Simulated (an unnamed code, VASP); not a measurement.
**One calculation of Zn8O7, two programs**

File INCAR:

```
SYSTEM = Zn8O7
ALGO = Normal
EDIFF = 1E-6
EDIFFG = -0.025
ENCUT = 520
GGA = PE
IBRION = 2
ISIF = 2
ISMEAR = 0
KPAR = 4
LASPH = .TRUE.
LCHARG = .FALSE.
LREAL = Auto
LWAVE = .FALSE.
NELM = 80
NSW = 65
PREC = Accurate
SIGMA = 0.01
```

File KPOINTS:

```
k-points
0
G
  4 4 4
  0 0 0
```

File POSCAR:

```
Zn8O7
1.0
    0.0000000000      0.0000000000      5.2932331742
    6.5587815588     -0.0000000001      0.0000000000
   -3.2793907794      5.6800714478      0.0000000000
Zn O
8 7
Direct
    0.5006044116      0.3333333333      0.1666666667
    0.5006044116      0.3333333333      0.6666666667
    0.5006044116      0.8333333333      0.1666666667
    0.5006044116      0.8333333333      0.6666666667
    0.0006044116      0.1666666667      0.3333333333
    0.0006044116      0.1666666667      0.8333333333
    0.0006044116      0.6666666667      0.3333333333
    0.0006044116      0.6666666667      0.8333333333
    0.8797055884      0.3333333333      0.6666666667
    0.8797055884      0.8333333333      0.1666666667
    0.8797055884      0.8333333333      0.6666666667
    0.3797055884      0.1666666667      0.3333333333
    0.3797055884      0.1666666667      0.8333333333
    0.3797055884      0.6666666667      0.3333333333
    0.3797055884      0.6666666667      0.8333333333
```

Input for the unnamed code:

```yaml
crystal:
  lattice:
    - [0.0, 0.0, 5.2932331742]
    - [6.5587815588, -1.0e-10, 0.0]
    - [-3.2793907794, 5.6800714478, 0.0]
  atoms:
    - { symbol: Zn, position: [0.5006044116, 0.3333333333, 0.1666666667] }
    - { symbol: Zn, position: [0.5006044116, 0.3333333333, 0.6666666667] }
    - { symbol: Zn, position: [0.5006044116, 0.8333333333, 0.1666666667] }
    - { symbol: Zn, position: [0.5006044116, 0.8333333333, 0.6666666667] }
    - { symbol: Zn, position: [0.0006044116, 0.1666666667, 0.3333333333] }
    - { symbol: Zn, position: [0.0006044116, 0.1666666667, 0.8333333333] }
    - { symbol: Zn, position: [0.0006044116, 0.6666666667, 0.3333333333] }
    - { symbol: Zn, position: [0.0006044116, 0.6666666667, 0.8333333333] }
    - { symbol: O, position: [0.8797055884, 0.3333333333, 0.6666666667] }
    - { symbol: O, position: [0.8797055884, 0.8333333333, 0.1666666667] }
    - { symbol: O, position: [0.8797055884, 0.8333333333, 0.6666666667] }
    - { symbol: O, position: [0.3797055884, 0.1666666667, 0.3333333333] }
    - { symbol: O, position: [0.3797055884, 0.1666666667, 0.8333333333] }
    - { symbol: O, position: [0.3797055884, 0.6666666667, 0.3333333333] }
    - { symbol: O, position: [0.3797055884, 0.6666666667, 0.8333333333] }
  host:
    lattice:
      - [3.2793907794, 0.0, 0.0]
      - [-1.6396953897, 2.8400357239, 0.0]
      - [0.0, 0.0, 5.2932331742]
    atoms:
      - { symbol: Zn, position: [0.6666666667, 0.3333333333, 0.5006044116] }
      - { symbol: Zn, position: [0.3333333333, 0.6666666667, 0.0006044116] }
      - { symbol: O, position: [0.6666666667, 0.3333333333, 0.8797055884] }
      - { symbol: O, position: [0.3333333333, 0.6666666667, 0.3797055884] }
basis:
  ecutwfc: 420
  xc_grid: 2
kpoints:
  mp_grid: { grid: [4, 4, 4], shift: [0.0, 0.0, 0.0] }
hamiltonian:
  xc: pbe
scf:
  occupations: { method: gaussian, width: 0.01 }
output:
  forces: true
  stress: false
  eigenvalues: true
  charged_corrections:
    defect_position: [0.87970559, 0.33333333, 0.16666667]
    epsilon: [[10.5528, 0.0, 0.0], [0.0, 10.5528, 0.0], [0.0, 0.0, 11.5878]]
  write_density: true
  write_potential: true
  elf: true
  volumetric_format: npy
relax:
  adjacent_minimum: "off"
  f_tol: 0.025
  max_steps: 45
```

Change from the starting cell: O vacancy (site b), charge +0, atoms relaxed at the host's cell.

Alike in both runs: task relaxation of the atoms; functional PBE; k mesh 4 × 4 × 4; occupations gaussian, width 0.01 eV; no spin polarisation.

|  | VASP | unnamed code |
| --- | --- | --- |
| version | VASP 6.6.1 | unnamed code |
| potentials or method | VASP PAW PBE potentials, release 64 (Zn, O) | scalar-relativistic, plane waves, PAW |
| plane-wave cutoff (eV) | 520 | 420 |
| valence electrons in the cell | 138 | 138 |

The unnamed code gave:

* gap on the k mesh at the Fermi level, each at its own relaxed structure (eV): 1.48

Task: Which values does VASP return?

Result: gap on the k mesh at the Fermi level, each at its own relaxed structure (eV): 1.51.

How long it took:

|  | unnamed code | VASP |
| --- | --- | --- |
| wall time | 30 s | not given |
| run on | 4 threads | 4 cores (one MPI rank each) |
| processor | virtual AMD Turin (Zen 5) | Intel Xeon Platinum 8488C (Sapphire Rapids) |
| launch command | `dft run input.yaml --threads 4 --pin off --max-ram 10240MiB --backend cpu --events-out ev --progress --plain --runs-dir out` | `mpirun -np 4 vasp_std > vasp.out` |

Each run was timed once on a shared host, so it is rough. The unnamed code's time covers its whole relaxation, of 5 steps. The unnamed code was a development build.
